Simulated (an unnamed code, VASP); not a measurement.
**One calculation of MgZr4N2, two programs**

```
Mg Zr N
1.0
     3.29944    0.01288   -0.05481
    -1.63841    2.83848    0.10899
    -0.45455    0.76984   26.00691
Mg Zr N
2 8 4
Direct
  0.75457 0.37597 0.75000
  0.24525 0.62366 0.24999
  0.09402 0.98552 0.85201
  0.75800 0.27075 0.94720
  0.90531 0.01413 0.14798
  0.24120 0.72900 0.05279
  0.09378 0.10595 0.64800
  0.75720 0.48482 0.55281
  0.90695 0.89443 0.35202
  0.24366 0.51565 0.44721
  0.42641 0.62877 0.89847
  0.57285 0.37094 0.10152
  0.42578 0.79517 0.60155
  0.57502 0.20524 0.39847
```

Change from the starting cell: cell x1, atoms moved at random (sigma 0.1 Å) and cell strained at random (1.5 %), then relaxed without symmetry.

Alike in both runs: functional PBE; k mesh 6 × 6 × 1; occupations gaussian, width 0.2 eV; no spin polarisation.

The unnamed code relaxed the structure, and its values are those at the end. VASP's run is a single point on that final structure, the one shown.

```csv
,VASP,unnamed code
version,VASP 6.6.1,unnamed code
potentials or method,"VASP PAW PBE potentials, release 64 (Mg, Zr_sv, N)","scalar-relativistic, plane waves, PAW"
plane-wave cutoff (eV),600,420
valence electrons in the cell,120,136
```

The unnamed code gave:

| Item | Value |
| --- | --- |
| gap on the k mesh at the Fermi level (eV) | none |
| pressure (GPa) | 0.2 |
| rms of the force components (eV/Å) | 0.006 |

Problem. What did VASP give for the same quantities?

Solution. gap on the k mesh at the Fermi level (eV): none; pressure (GPa): 0.2; rms of the force components (eV/Å): 0.009.

A gap of «none» marks a metal or a gap that the smearing closes. VASP's potentials hold 120 valence electrons a cell and the unnamed code's 136, so a difference there can come from the potentials and not from the codes.

The k mesh is coarse, so the values compare programs but aren't converged.

How long it took:

- unnamed code: 6.2 min of wall time on 1 thread of an Arm Neoverse V2, started by `dft run input.yaml --threads 1 --pin off --max-ram 2560MiB --backend cpu --events-out ev --progress --plain --runs-dir out`.

Each time is that of a single run on a host shared with other jobs, which can slow it. The unnamed code's time covers its whole relaxation, of 7 steps. The unnamed code was a development build.
